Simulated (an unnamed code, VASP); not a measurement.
## Be2Cd2O: VASP beside the unnamed code

```
Be Cd O
1.0
    -1.94934    1.94934    4.76708
     1.94934   -1.94934    4.76708
     1.94934    1.94934   -4.76708
Be Cd O
2 2 1
Direct
  0.38734 0.38734 0.00000
  0.61266 0.61266 0.00000
  0.75000 0.25000 0.50000
  0.25000 0.75000 0.50000
  0.00000 0.00000 0.00000
```

Change from the starting cell: species swapped into the BaCd2Ge2 type (I4/mmm, No. 139).

Alike in both runs: task single point; functional PBE; k mesh 6 × 6 × 6; occupations gaussian, width 0.1 eV; collinear spin.

```csv
,VASP,unnamed code
version,VASP 6.6.1,unnamed code
potentials or method,"VASP PAW PBE potentials, release 64 (Be, Cd, O)","scalar-relativistic, plane waves, PAW"
plane-wave cutoff (eV),520,420
valence electrons in the cell,34,50
```

```csv
,VASP,unnamed code,unnamed code less VASP
gap on the k mesh at the Fermi level (eV),none,none,-
pressure (GPa),13.2,12.7,-0.50
"traceless stress, the component that is largest in VASP (GPa)",-6.71,-6.77,-0.055
rms of the force components (eV/Å),0.702,0.700,-0.0012
net moment per atom (μB),0.00,0.10,+0.104
size of the moment on the site where the two differ most (μB),0.00,0.30,+0.302
```

The net moments are unlike, so the other rows may belong to different states. Site moments also hang on the region over which each program counts them. Atom by atom the forces differ by 0.001 eV/Å (rms over components). A gap of «none» marks a metal or a gap that the smearing closes. VASP's potentials hold 34 valence electrons a cell and the unnamed code's 50, so a difference there can come from the potentials and not from the codes.

The k mesh is coarse, so the values compare programs but aren't converged.

Time and hardware:

- unnamed code: 12 s of wall time on 1 thread of an AMD EPYC 7R43 (Zen 3), started by `dft run input.yaml --threads 1 --pin off --max-ram 2560MiB --backend cpu --events-out ev --progress --plain --runs-dir out`.

Each run was timed once on a host shared with other jobs, which can slow it. A run may also have computed things that aren't shown. The unnamed code was a development build.
